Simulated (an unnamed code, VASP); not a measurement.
Two plane-wave programs on LiFeP

```xyz
6
Lattice="3.6340 0.0000 0.0000 0.0000 3.6340 0.0000 0.0000 0.0000 5.7219" Properties=species:S:1:pos:R:3 pbc="T T T"
Li    1.8170    0.0000    3.7385
Li    0.0000    1.8170    1.9834
Fe    0.0000    0.0000    0.0000
Fe    1.8170    1.8170    0.0000
P     1.8170    0.0000    1.2332
P     0.0000    1.8170    4.4888
```

Alike in both runs: task relaxation of cell and atoms; functional LDA; k mesh 10 × 10 × 6; occupations gaussian, width 0.1 eV; no spin polarisation.

```csv
,VASP,unnamed code
version,VASP 6.6.1,unnamed code
potentials or method,"VASP PAW LDA potentials, release 64 (Li_sv, Fe, P)","scalar-relativistic, plane waves, PAW"
plane-wave cutoff (eV),600,420
valence electrons in the cell,32,48
```

|  | VASP | unnamed code | unnamed code less VASP |
| --- | --- | --- | --- |
| gap on the k mesh at the Fermi level, each at its own relaxed structure (eV) | none | none | - |
| relaxed volume (Å³/atom) | 12.50 | 12.49 | -0.014 |
| relaxed length of the cell vector where the two differ most in proportion (Å) | 3.616 | 3.613 | -0.0027 |

LDA's correlation is that of Perdew and Zunger in VASP and of Perdew and Wang (1992) in the unnamed code. A gap of «none» marks a metal or a gap that the smearing closes. VASP's potentials hold 32 valence electrons a cell and the unnamed code's 48, so a difference there can come from the potentials and not from the codes.

Noted on VASP's run: the cutoff is under 1.25 times that of the potentials, so the pressure is a little rough.

How long it took:

- unnamed code: 60 s of wall time on 2 threads of an Intel Xeon at 2.7 GHz, started by `dft run input.yaml --threads 2 --pin off --max-ram 5120MiB --backend cpu --events-out ev --progress --plain --runs-dir out`.

Each time is that of a single run on a shared host, so it is rough. The unnamed code's time covers its whole relaxation, of 6 steps. The unnamed code was a development build. These times show the scale of the cost.
